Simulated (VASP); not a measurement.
A run of VASP 6.6.1:

The input INCAR:

```
SYSTEM = Be3Te
PREC     = Accurate       ! precision mode
ENCUT    = 600            ! plane-wave cutoff, eV
EDIFF    = 1E-6           ! SCF threshold, eV
ISMEAR   = 0              ! smearing method
SIGMA    = 0.2            ! smearing width, eV
LREAL    = .FALSE.        ! projectors in reciprocal space
LASPH    = .TRUE.         ! aspherical terms in the spheres
NELM     = 120            ! most SCF steps
ALGO     = Normal         ! electronic algorithm
ISIF     = 2              ! what is computed and relaxed
LWAVE    = .FALSE.        ! write WAVECAR
LCHARG   = .TRUE.         ! write CHGCAR
GGA      = PE             ! functional
LELF     = .TRUE.         ! ELF
LVHAR    = .TRUE.       
NBANDS   = 22             ! bands
GGA_COMPAT= .FALSE.
```

KPOINTS

```
Automatic mesh
0
G
  4 4 4
  0 0 0
```

POSCAR

```
Be3Te
1.0
    4.8449528900      0.0000000000      0.0000000000
    0.0000000000      4.8449528900      0.0000000000
    0.0000000000      0.0000000000      4.8449528900
Be Te
6 2
Direct
    0.2500000000      0.0000000000      0.5000000000
    0.5000000000      0.7500000000      0.0000000000
    0.7500000000      0.0000000000      0.5000000000
    0.5000000000      0.2500000000      0.0000000000
    0.0000000000      0.5000000000      0.7500000000
    0.0000000000      0.5000000000      0.2500000000
    0.0000000000      0.0000000000      0.0000000000
    0.5000000000      0.5000000000      0.5000000000
```

Potentials or basis: VASP PAW PBE potentials, release 64 (Be, Te).

Command:

```sh
$ cat potpaw_PBE.64/Be/POTCAR potpaw_PBE.64/Te/POTCAR > POTCAR
$ mpirun -np 1 vasp_std > vasp.out
```

Hardware: 1 thread of Intel Xeon 8481C, with other jobs on the host.

Q: Estimate the wall time of this run.

A: It took 38 s on 1 thread of Intel Xeon 8481C, with other jobs on the host, peak memory 0.25 GiB. Counts: scf iterations 12, k points 10.
